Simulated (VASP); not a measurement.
# La2In8Rh (P4/mmm) in VASP: a series of runs

La2In8Rh is run at these levels: PBE, PBEsol; tasks: relaxation of cell and atoms.

All numbers are computed with VASP 6.6.1; they aren't measurements. Logs are shortened: lines on timing, memory, paths and dates and some standing lists are left out, and cuts for length are marked.

**1. The cell of the first run**

Symmetry: P4/mmm, No. 123, tetragonal system. Conventional cell: a = 4.698 Å, b = 4.698 Å, c = 12.344 Å, α = 90.00°, β = 90.00°, γ = 90.00°. Within 4.3 Å of La (site symmetry 4mm) lie 12 In at 3.31 to 3.35 Å and 1 Rh at 3.78 Å. Within 4.4 Å of In (site symmetry mmm) lie 8 In at 3.32 to 3.37 Å and 4 La at 3.35 Å. In (site symmetry 2mm) has 2 Rh at 2.76 Å and 7 In at 2.91 to 3.32 Å and 2 La at 3.31 Å within 3.6 Å. Within 4.3 Å of In (site symmetry 4mm) lie 8 In at 3.28 to 3.37 Å and 4 La at 3.32 Å. Within 3.6 Å of Rh (site symmetry 4/mmm) lie 8 In at 2.76 Å.

**2. Relaxation of cell and atoms, PBE**

Contents of INCAR:

```
ALGO = Normal
EDIFF = 1E-7
EDIFFG = -0.01
ENCUT = 500
GGA = PE
GGA_COMPAT = F
IBRION = 2
ISIF = 3
ISMEAR = -1
KPAR = 4
LASPH = T
LCHARG = F
LMAXMIX = 6
LREAL = F
LWAVE = F
NELM = 200
NELMIN = 4
NSW = 80
PREC = Accurate
SIGMA = 0.1
```

Contents of KPOINTS:

```
k-points
0
Gamma
  7 7 3
```

Contents of POSCAR:

```
La2In8Rh
1.0
    4.6980000000      0.0000000000      0.0000000000
    0.0000000000      4.6980000000      0.0000000000
    0.0000000000      0.0000000000     12.3440000000
La In Rh
2 8 1
Direct
    0.0000000000      0.0000000000      0.3062700000
    0.0000000000      0.0000000000      0.6937300000
    0.5000000000      0.0000000000      0.5000000000
    0.0000000000      0.5000000000      0.5000000000
    0.5000000000      0.0000000000      0.1178800000
    0.0000000000      0.5000000000      0.1178800000
    0.5000000000      0.0000000000      0.8821200000
    0.0000000000      0.5000000000      0.8821200000
    0.5000000000      0.5000000000      0.3036800000
    0.5000000000      0.5000000000      0.6963200000
    0.0000000000      0.0000000000      0.0000000000
```

Potentials or basis: VASP PAW PBE potentials, release 64 (La, In_d, Rh_pv).

Started as:

```
$ cat potpaw_PBE.64/La/POTCAR potpaw_PBE.64/In_d/POTCAR potpaw_PBE.64/Rh_pv/POTCAR > POTCAR
$ mpirun -np 4 vasp_std > vasp.out
```

OUTCAR:

```text
EDIFF = 1E-7
   EDIFFG = -0.01
   ENCUT = 500
   GGA = PE
   IBRION = 2
   ISIF = 3
   ISMEAR = -1
   LASPH = T
   LREAL = F
   NELM = 200
   NELMIN = 4
   NSW = 80
   PREC = Accurate

 ion  position               nearest neighbor table
   1  0.000  0.000  0.306-   5 3.31   6 3.31   6 3.31   5 3.31   9 3.32   9 3.32   9 3.32   9 3.32
                             3 3.35   4 3.35   4 3.35   3 3.35
   2  0.000  0.000  0.694-   7 3.31   8 3.31   8 3.31   7 3.31  10 3.32  10 3.32  10 3.32  10 3.32
                             3 3.35   4 3.35   4 3.35   3 3.35
   3  0.500  0.000  0.500-   4 3.32   4 3.32   4 3.32   4 3.32   1 3.35   2 3.35   1 3.35   2 3.35
                            10 3.37   9 3.37   9 3.37  10 3.37
   4  0.000  0.500  0.500-   3 3.32   3 3.32   3 3.32   3 3.32   2 3.35   2 3.35   1 3.35   1 3.35
                            10 3.37   9 3.37  10 3.37   9 3.37
   5  0.500  0.000  0.118-  11 2.76  11 2.76   7 2.91   9 3.28   9 3.28   1 3.31   1 3.31   6 3.32
                             6 3.32   6 3.32   6 3.32
   6  0.000  0.500  0.118-  11 2.76  11 2.76   8 2.91   9 3.28   9 3.28   1 3.31   1 3.31   5 3.32
                             5 3.32   5 3.32   5 3.32
   7  0.500  0.000  0.882-  11 2.76  11 2.76   5 2.91  10 3.28  10 3.28   2 3.31   2 3.31   8 3.32
                             8 3.32   8 3.32   8 3.32
   8  0.000  0.500  0.882-  11 2.76  11 2.76   6 2.91  10 3.28  10 3.28   2 3.31   2 3.31   7 3.32
                             7 3.32   7 3.32   7 3.32
   9  0.500  0.500  0.304-   5 3.28   6 3.28   5 3.28   6 3.28   1 3.32   1 3.32   1 3.32   1 3.32
                             3 3.37   4 3.37   3 3.37   4 3.37
  10  0.500  0.500  0.696-   7 3.28   8 3.28   7 3.28   8 3.28   2 3.32   2 3.32   2 3.32   2 3.32
                             3 3.37   4 3.37   3 3.37   4 3.37
  11  0.000  0.000  0.000-   5 2.76   6 2.76   7 2.76   8 2.76   6 2.76   8 2.76   5 2.76   7 2.76

  LATTYP: Found a simple tetragonal cell.
 ALAT       =     4.6980000000
 C/A-ratio  =     2.6275010643

  Lattice vectors:

 A1 = (   4.6980000000,   0.0000000000,   0.0000000000)
 A2 = (   0.0000000000,   4.6980000000,   0.0000000000)
 A3 = (   0.0000000000,   0.0000000000,  12.3440000000)

Analysis of symmetry for initial positions (statically):
=====================================================================
 Subroutine PRICEL returns:
 Original cell was already a primitive cell.

 Routine SETGRP: Setting up the symmetry group for a
 simple tetragonal supercell.

 Subroutine GETGRP returns: Found 16 space group operations
 (whereof 16 operations were pure point group operations)
 out of a pool of 16 trial point group operations.

The static configuration has the point symmetry D_4h.

Analysis of symmetry for dynamics (positions and initial velocities):
=====================================================================
 Subroutine PRICEL returns:
 Original cell was already a primitive cell.

 Routine SETGRP: Setting up the symmetry group for a
 simple tetragonal supercell.

 Subroutine GETGRP returns: Found 16 space group operations
 (whereof 16 operations were pure point group operations)
 out of a pool of 16 trial point group operations.

The dynamic configuration has the point symmetry D_4h.

 Subroutine INISYM returns: Found 16 space group operations
 (whereof 16 operations are pure point group operations),
 and found     1 'primitive' translations

----------------------------------------------------------------------------------------

                                     Primitive cell

  volume of cell :     272.4469

  direct lattice vectors                    reciprocal lattice vectors
     4.698000000  0.000000000  0.000000000     0.212856535  0.000000000  0.000000000
     0.000000000  4.698000000  0.000000000     0.000000000  0.212856535  0.000000000
     0.000000000  0.000000000 12.344000000     0.000000000  0.000000000  0.081011017

  length of vectors
     4.698000000  4.698000000 12.344000000     0.212856535  0.212856535  0.081011017

  position of ions in fractional coordinates (direct lattice)
     0.000000000  0.000000000  0.306270000
     0.000000000  0.000000000  0.693730000
     0.500000000  0.000000000  0.500000000
     0.000000000  0.500000000  0.500000000
     0.500000000  0.000000000  0.117880000
     0.000000000  0.500000000  0.117880000
     0.500000000  0.000000000  0.882120000
     0.000000000  0.500000000  0.882120000
     0.500000000  0.500000000  0.303680000
     0.500000000  0.500000000  0.696320000
     0.000000000  0.000000000  0.000000000

  ion indices of the primitive-cell ions
   primitive index   ion index
                 1           1
                 2           2
                 3           3
                 4           4
                 5           5
                 6           6
                 7           7
                 8           8
                 9           9
                10          10
                11          11

----------------------------------------------------------------------------------------

 KPOINTS: k-points

Automatic generation of k-mesh.
 Grid dimensions read from file:
 generate k-points for:    7    7    3

 Generating k-lattice:

  Cartesian coordinates                     Fractional coordinates (reciprocal lattice)
     0.030408076  0.000000000  0.000000000     0.142857143  0.000000000  0.000000000
     0.000000000  0.030408076  0.000000000     0.000000000  0.142857143  0.000000000
     0.000000000  0.000000000  0.027003672     0.000000000  0.000000000  0.333333333

  Length of vectors
     0.030408076  0.030408076  0.027003672

  Shift w.r.t. Gamma in fractional coordinates (k-lattice)
     0.000000000  0.000000000  0.000000000

 Subroutine IBZKPT returns following result:
 ===========================================

 Found     20 irreducible k-points:

 Following reciprocal coordinates:
            Coordinates               Weight
  0.000000  0.000000  0.000000      1.000000
  0.142857  0.000000  0.000000      4.000000
  0.285714  0.000000  0.000000      4.000000
  0.428571  0.000000  0.000000      4.000000
  0.142857  0.142857  0.000000      4.000000
  0.285714  0.142857  0.000000      8.000000
[... 12 lines left out ...]
  0.428571  0.285714  0.333333     16.000000
  0.428571  0.428571  0.333333      8.000000
   k-points           NKPTS =     20   k-points in BZ     NKDIM =     20   number of bands    NBANDS=     84
   number of dos      NEDOS =    301   number of ions     NIONS =     11
   total plane-waves  NPLWV = 116640
   dimension x,y,z NGX =    36 NGY =   36 NGZ =   90
   dimension x,y,z NGXF=    72 NGYF=   72 NGZF=  180
   ions per type =               2   8   1
   NGX,Y,Z   is equivalent  to a cutoff of  12.74, 12.74, 12.12 a.u.
   NGXF,Y,Z  is equivalent  to a cutoff of  25.48, 25.48, 24.24 a.u.
 SYSTEM =  unknown system
   PREC   = accura    normal or accurate (medium, high low for compatibility)
   ISTART =      0    job   : 0-new  1-cont  2-samecut
   ICHARG =      2    charge: 1-file 2-atom 10-const
   ISPIN  =      1    spin polarized calculation?
   LNONCOLLINEAR =      F non collinear calculations
   LSORBIT =      F    spin-orbit coupling
   LASPH  =      T    aspherical Exc in radial PAW
   ENCUT  =  500.0 eV  36.75 Ry    6.06 a.u.   8.57  8.57 22.51*2*pi/ulx,y,z
   NELM   =    200;   NELMIN=  4; NELMDL= -5     # of ELM steps
   EDIFF  = 0.1E-06   stopping-criterion for ELM
   LREAL  =      F    real-space projection
   EDIFFG = -.1E-01   stopping-criterion for IOM
   NSW    =     80    number of steps for IOM
   IBRION =      2    ionic relax: 0-MD 1-quasi-New 2-CG
   NFREE  =      1    steps in history (QN), initial steepest desc. (CG)
   ISIF   =      3    stress and relaxation
   ISYM   =      2    0-nonsym 1-usesym 2-fastsym
   POTIM  = 0.5000    time-step for ionic-motion
   TEBEG  =    0.0;   TEEND  =   0.0 temperature during run
   PSTRESS=    0.0 pullay stress
   NELECT =     141.0000    total number of electrons
   NUPDOWN=      -1.0000    fix difference up-down
   EMIN   =  10.00;   EMAX   =-10.00  energy-range for DOS
   EFERMI =   0.00;   METHOD = LEGACY
   ISMEAR =    -1;   SIGMA  =   0.10  broadening in eV -4-tet -1-fermi 0-gaus
   EFERMI_NEDOS =   21; number of points for ismear=-14 and -15
   IALGO  =     38    algorithm
   IMIX   =      4    mixing-type and parameters
     AMIX     =   0.40;   BMIX     =  1.00
     AMIX_MAG =   1.60;   BMIX_MAG =  1.00
  volume/ion in A,a.u.               =      24.77       167.14
  Fermi-wavevector in a.u.,A,eV,Ry     =   1.314379  2.483816 23.505312  1.727592
  Thomas-Fermi vector in A             =   2.444636
   LORBIT       =      0    0 simple, 1 ext, 2 COOP (PROOUT), +10 PAW based schemes
   GGA     = PE    functional components
   LHFCALC =     F    Hartree Fock is set to
   AEXX    =    0.0000 exact exchange contribution
   IVDW    =     0    specifies the selected vdW correction
   LEPSILON=     F    determine dielectric tensor
   LRPA    =     F    only Hartree local field effects (RPA)
 conjugate gradient relaxation of ions
 non-spin polarized calculation
  energy-cutoff  :      500.00
  volume of cell :      272.45
 maximum number of plane-waves:      6948
 NGX is ok and might be reduce to    36

--------------------------------------- Ionic step        1  -------------------------------------------

 number of electron     140.9999999 magnetization

 Free energy of the ion-electron system (eV)
  ---------------------------------------------------
  ext. energy  EPLUGINS =         0.00000000
  ---------------------------------------------------
  free energy    TOTEN  =       -42.74599250 eV

  energy without entropy =      -42.58277043  energy(sigma->0) =      -42.66438146

------------------------ aborting loop because EDIFF is reached ----------------------------------------

  FORCE on cell =-STRESS in cart. coord.  units (eV):
  Direction    XX          YY          ZZ          XY          YZ          ZX
  --------------------------------------------------------------------------------------
  -------------------------------------------------------------------------------------
  Total        4.5845758      4.5845758      4.8763227      0.0000000     -0.0000000      0.0000000
  in kB       26.9604913     26.9604913     28.6761656      0.0000000     -0.0000000      0.0000000
  external PRESSURE =      27.5323827 kB  Pullay stress =       0.0000000 kB
[... 116 lines left out ...]
  FREE ENERGIE OF THE ION-ELECTRON SYSTEM (eV)
  ---------------------------------------------------
  free  energy   TOTEN  =       -42.8420542204 eV

  energy  without entropy=      -42.6728500622  energy(sigma->0) =      -42.75745214

[... ionic steps 4 to 10 ...]

--------------------------------------- Ionic step       11  -------------------------------------------

 number of electron     141.0000071 magnetization

------------------------ aborting loop because EDIFF is reached ----------------------------------------

  FORCE on cell =-STRESS in cart. coord.  units (eV):
  Direction    XX          YY          ZZ          XY          YZ          ZX
  --------------------------------------------------------------------------------------
  -------------------------------------------------------------------------------------
  Total       -0.0433997     -0.0433997     -0.0719209      0.0000000      0.0000000      0.0000000
  in kB       -0.2449220     -0.2449220     -0.4058787      0.0000000      0.0000000      0.0000000
  external PRESSURE =      -0.2985743 kB  Pullay stress =       0.0000000 kB
[... 75 lines left out ...]
  energy  without entropy=      -42.6775897037  energy(sigma->0) =      -42.76186464

--------------------------------------- Ionic step       13  -------------------------------------------

 number of electron     141.0000071 magnetization

 Free energy of the ion-electron system (eV)
  ---------------------------------------------------
  ext. energy  EPLUGINS =         0.00000000
  ---------------------------------------------------
  free energy    TOTEN  =       -42.84617804 eV

  energy without entropy =      -42.67762189  energy(sigma->0) =      -42.76189996

 E-fermi :   8.1146     XC(G=0): -10.4434

 val. band max:        8.1017747730   @ k =   0.1429   0.1429   0.0000
 cond. band min:       8.1167287573   @ k =   0.1429   0.1429   0.0000
 fundamental gap:      0.0149539843
 Fermi energy:         8.1145622072

 k-point     1 :       0.0000    0.0000    0.0000
  band No.  band energies     occupation
      1     -37.7972      2.00000
      2     -37.7972      2.00000
      3     -37.7370      2.00000
      4     -24.5296      2.00000
      5     -24.5280      2.00000
      6      -8.4310      2.00000
[... 1689 lines left out ...]
     81      10.1515      0.00000
     82      10.1627      0.00000
 [bands above 82 left out]

------------------------ aborting loop because EDIFF is reached ----------------------------------------

  FORCE on cell =-STRESS in cart. coord.  units (eV):
  Direction    XX          YY          ZZ          XY          YZ          ZX
  --------------------------------------------------------------------------------------
  -------------------------------------------------------------------------------------
  Total        0.0162409      0.0162409     -0.0268215      0.0000000     -0.0000000      0.0000000
  in kB        0.0917067      0.0917067     -0.1514517      0.0000000     -0.0000000      0.0000000
  external PRESSURE =       0.0106539 kB  Pullay stress =       0.0000000 kB
[... 26 lines left out ...]
  FREE ENERGIE OF THE ION-ELECTRON SYSTEM (eV)
  ---------------------------------------------------
  free  energy   TOTEN  =       -42.8461780375 eV

  energy  without entropy=      -42.6776218900  energy(sigma->0) =      -42.76189996

 reached required accuracy - stopping structural energy minimisation
```

It took 21 min on 4 MPI ranks of Intel Xeon Platinum 8488C (Sapphire Rapids), shared host; peak memory 0.62 GiB.

What came out:

| Property | Result |
| --- | --- |
| Free energy | -42.8462 eV |
| Relaxed volume | 25.79 Å³/atom |
| Relaxed cell | a = 4.762 Å, b = 4.762 Å, c = 12.512 Å, α = 90.00°, β = 90.00°, γ = 90.00° |
| Space group after relaxing (to 0.1 Å) | P4/mmm (No. 123) |
| Energy gained by relaxing | 9.1 meV/atom |
| Ionic steps | 13 |
| Pressure after relaxing | 0.0 GPa |
| Largest force after relaxing | 0.008 eV/Å |
| Band gap on the k mesh | zero (an odd number of electrons rules out a gap without spin polarisation) |

Forces in eV/Å, atoms in the order of the input:
```
La   0.000  0.000  0.002
La   0.000  0.000 -0.002
In   0.000  0.000  0.000
In   0.000  0.000  0.000
In   0.000  0.000  0.008
In   0.000  0.000  0.008
In   0.000  0.000 -0.008
In   0.000  0.000 -0.008
In   0.000  0.000  0.006
In   0.000  0.000 -0.006
Rh   0.000  0.000  0.000
```

The path:
| step | energy change (eV) | largest force (eV/Å) | pressure (GPa) | volume (Å³) |
| --- | --- | --- | --- | --- |
| 1 | 0.0000 | 0.1987 | 2.75 | 272.45 |
| 2 | -0.0739 | 0.0838 | -1.17 | 289.58 |
| 3 | -0.0961 | 0.0864 | -0.07 | 283.77 |
| 4 | -0.0960 | 0.0867 | 0.05 | 283.54 |
| 5 | -0.0970 | 0.0791 | 0.04 | 283.53 |
| 6 | -0.0987 | 0.0562 | 0.05 | 283.51 |
| 7 | -0.0975 | 0.1141 | 0.07 | 283.47 |
| 8 | -0.0990 | 0.0420 | 0.06 | 283.50 |
| 9 | -0.0997 | 0.0262 | -0.09 | 284.16 |
| 10 | -0.0997 | 0.0230 | -0.11 | 284.27 |
| 11 | -0.1001 | 0.0107 | -0.03 | 283.90 |
| 12 | -0.1001 | 0.0116 | 0.00 | 283.78 |
| 13 | -0.1002 | 0.0077 | 0.00 | 283.74 |

Final structure:
```cif
data_structure
_symmetry_space_group_name_H-M 'P 1'
_symmetry_Int_Tables_number 1
_cell_length_a 4.7621
_cell_length_b 4.7621
_cell_length_c 12.5117
_cell_angle_alpha 90.000
_cell_angle_beta 90.000
_cell_angle_gamma 90.000
_cell_volume 283.74
loop_
_atom_site_label
_atom_site_type_symbol
_atom_site_fract_x
_atom_site_fract_y
_atom_site_fract_z
_atom_site_occupancy
La1 La 0.00000 0.00000 0.30535 1
La2 La 0.00000 0.00000 0.69465 1
In1 In 0.50000 0.00000 0.50000 1
In2 In 0.00000 0.50000 0.50000 1
In3 In 0.50000 0.00000 0.11852 1
In4 In 0.00000 0.50000 0.11852 1
In5 In 0.50000 0.00000 0.88148 1
In6 In 0.00000 0.50000 0.88148 1
In7 In 0.50000 0.50000 0.30695 1
In8 In 0.50000 0.50000 0.69305 1
Rh1 Rh 0.00000 0.00000 0.00000 1
```

Levels at points of the mesh, in eV from the Fermi level:
| k point | band 66 | band 67 | band 68 | band 69 | band 70 | band 71 | band 72 | band 73 | band 74 | band 75 |
| --- | --- | --- | --- | --- | --- | --- | --- | --- | --- | --- |
| (0.00, 0.00, 0.00) | -1.11 | -1.11 | -0.72 | -0.21 | -0.09 | 0.50 | 0.50 | 0.50 | 1.41 | 1.41 |

Caveat: spin-orbit coupling is left out, which moves the levels of the heavy elements. PBE usually gives volumes a little too large and moduli too small.

[end of part 1 of 2]

The gap in the log of VASP goes by the Fermi energy; the results here count the filled bands.